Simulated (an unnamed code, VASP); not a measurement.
**Two plane-wave programs on TePb**

```
Te Pb
1.0
     4.17951    0.00000    0.00000
     0.00000    4.17951    0.00000
     0.00000    0.00000    4.17951
Te Pb
1 1
Cartesian
  2.0898 2.0898 2.0898
  0.0000 0.0000 0.0000
```

Alike in both runs: task single point; functional PBEsol; k mesh 10 × 10 × 10; occupations gaussian, width 0.1 eV; no spin polarisation.

```csv
,VASP,unnamed code
version,VASP 6.6.1,unnamed code
potentials or method,"VASP PAW PBE potentials, release 64 (Te, Pb_d)","scalar-relativistic, plane waves, PAW"
plane-wave cutoff (eV),500,420
valence electrons in the cell,20,30
```

The unnamed code gave:

```
gap on the k mesh at the Fermi level (eV) : none
pressure (GPa)                            : -6.1
```

Question: Estimate VASP's values.

Answer: gap on the k mesh at the Fermi level (eV): none; pressure (GPa): -6.2.

VASP's potentials were made for PBE, not for PBEsol. A gap of «none» marks a metal or a gap that the smearing closes. VASP's potentials hold 20 valence electrons a cell and the unnamed code's 30, so a difference there can come from the potentials and not from the codes.

Spin-orbit coupling is off throughout.

Run times:

|  | VASP | unnamed code |
| --- | --- | --- |
| wall time | not given | 8.6 s |
| run on | 1 core | 1 thread |
| processor | AMD EPYC 7R13 | not recorded |
| launch command | `mpirun -np 1 vasp_std > vasp.out` | `dft run input.yaml --threads 1 --pin off --max-ram 1331MiB --backend cpu --events-out ev --progress --plain --runs-dir out` |

Each time is that of a single run on a shared host, so it is rough. A time includes anything else that the run computed. The unnamed code was a development build. These times show the scale of the cost.
